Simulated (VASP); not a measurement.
Wanted: the native input for a VASP 6.6.1 run.

| Quantity | Value |
| --- | --- |
| Task | single point |
| Functional | PBEsol |
| Potentials or basis | VASP PAW PBE potentials, release 64 (Re) |
| Cutoff | 520 eV |
| k mesh | 20 × 20 × 20 |
| Occupations | gaussian, width 0.15 eV |
| Spin | no spin polarisation |
| Dipole correction | no |
| Further INCAR settings | ALGO = Normal; EDIFF = 1e-06; NBANDS = 10 |

The structure of Re lies in POSCAR:

```
Re
1.0
    0.0000000000      2.0046250000      1.9750000000
    2.0046250000      0.0000000000      1.9750000000
    2.0046250000      2.0046250000      0.0000000000
Re
1
Direct
    0.0000000000      0.0000000000      0.0000000000
```

This cell differs from its parent crystal: strain +0.015 along x and y, +0.000 along z.

One way to write it, as run:

INCAR

```
SYSTEM = Re
PREC = Accurate
ENCUT = 520
EDIFF = 1E-6
ISMEAR = 0
SIGMA = 0.15
LREAL = .FALSE.
LASPH = .TRUE.
NELM = 100
ALGO = Normal
ISIF = 2
LWAVE = .FALSE.
LCHARG = .FALSE.
GGA = PS
NBANDS = 10
```

KPOINTS

```
regular mesh
0
G
  20 20 20
  0 0 0
```

Potentials or basis: VASP PAW PBE potentials, release 64 (Re).

The run is started by

```sh
$ cat potpaw_PBE.64/Re/POTCAR > POTCAR
$ mpirun -np 1 vasp_std > vasp.out
```

It gave:

The pressure is -27.5 GPa. The band gap on the k mesh is zero (an odd number of electrons rules out a gap without spin polarisation).

Caveat: the cell differs from its parent crystal (strain +0.015 along x and y, +0.000 along z); the cell stands under tension; the PAW data sets were made with another functional, which shifts forces and pressure a little; spin-orbit coupling is left out, which moves the levels of the heavy elements.

It took 2.7 min on 1 thread of Oxide Virtual Turin-like Processor, with other jobs on the host, peak memory 0.2 GiB.
